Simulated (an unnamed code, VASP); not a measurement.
# One calculation of MgO, two programs

Contents of INCAR:

```
ALGO = Normal ; DIPOL = 0.5 0.5 0.500
EDIFF = 1E-6 ; ENCUT = 520
GGA_COMPAT = False ; IDIPOL = 3
ISIF = 2 ; ISMEAR = 0
LASPH = True ; LCHARG = True
LDIPOL = True ; LELF = True
LREAL = False ; LVACPOTAV = True
LVHAR = True ; LWAVE = False
NBANDS = 11 ; NELM = 120
NELMDL = -8 ; PREC = Accurate
SIGMA = 0.02
```

File KPOINTS:

```
k-points
0
Gamma
  9 9 1
```

POSCAR

```
MgO
1.0
    3.2910000000      0.0000000000      0.0000000000
   -1.6455000000      2.8500896038      0.0000000000
    0.0000000000      0.0000000000     28.0000000000
Mg O
1 1
Direct
    0.3333333333      0.6666666667      0.5025535714
    0.6666666667      0.3333333333      0.4974464286
```

Input for the unnamed code:

```yaml
crystal:
  lattice:
    - [3.291, 0.0, 0.0]
    - [-1.6455, 2.8500896038, 0.0]
    - [0.0, 0.0, 28.0]
  atoms:
    - { symbol: Mg, position: [0.3333333333, 0.6666666667, 0.5025535714] }
    - { symbol: O, position: [0.6666666667, 0.3333333333, 0.4974464286] }
  periodic: [true, true, false]
basis:
  ecutwfc: 420
kpoints:
  mp_grid: { grid: [9, 9, 1] }
hamiltonian:
  xc: lda
scf:
  occupations: { method: gaussian, width: 0.02 }
output:
  forces: true
  stress: true
  eigenvalues: true
```

Alike in both runs: task single point; functional LDA; k mesh 9 × 9 × 1; occupations gaussian, width 0.02 eV; no spin polarisation.

|  | VASP | unnamed code |
| --- | --- | --- |
| version | VASP 6.6.1 | unnamed code |
| potentials or method | VASP PAW LDA potentials, release 64 (Mg, O), cutoff 520 eV | scalar-relativistic, plane waves, PAW |
| valence electrons in the cell | 8 | 16 |

```tsv
	VASP	unnamed code	unnamed code less VASP
gap on the k mesh at the Fermi level (eV)	3.18	3.19	+0.008
least direct gap on the mesh (eV)	3.50	3.50	+0.004
rms of the force components (eV/Å)	0.446	0.438	-0.0084
```

LDA's correlation is that of Perdew and Zunger in VASP and of Perdew and Wang (1992) in the unnamed code. Atom by atom the forces differ by 0.008 eV/Å (rms over components). VASP's potentials hold 8 valence electrons a cell and the unnamed code's 16, so a difference there can come from the potentials and not from the codes.

How long it took:

|  | unnamed code | VASP |
| --- | --- | --- |
| wall time | 0.67 s | not given |
| run on | 4 threads | 1 core |
| processor | Intel Xeon 6975P-C (Granite Rapids) | AMD EPYC 7R43 (Zen 3) |
| launch command | `dft run input.yaml --threads 4 --pin off --max-ram 12288MiB --backend cpu --events-out ev --progress --plain --runs-dir out` | `mpirun -np 1 vasp_std > vasp.out` |

Each time is that of a single run on a host shared with other jobs, which can slow it. A run may also have computed things that aren't shown. The unnamed code was a development build.
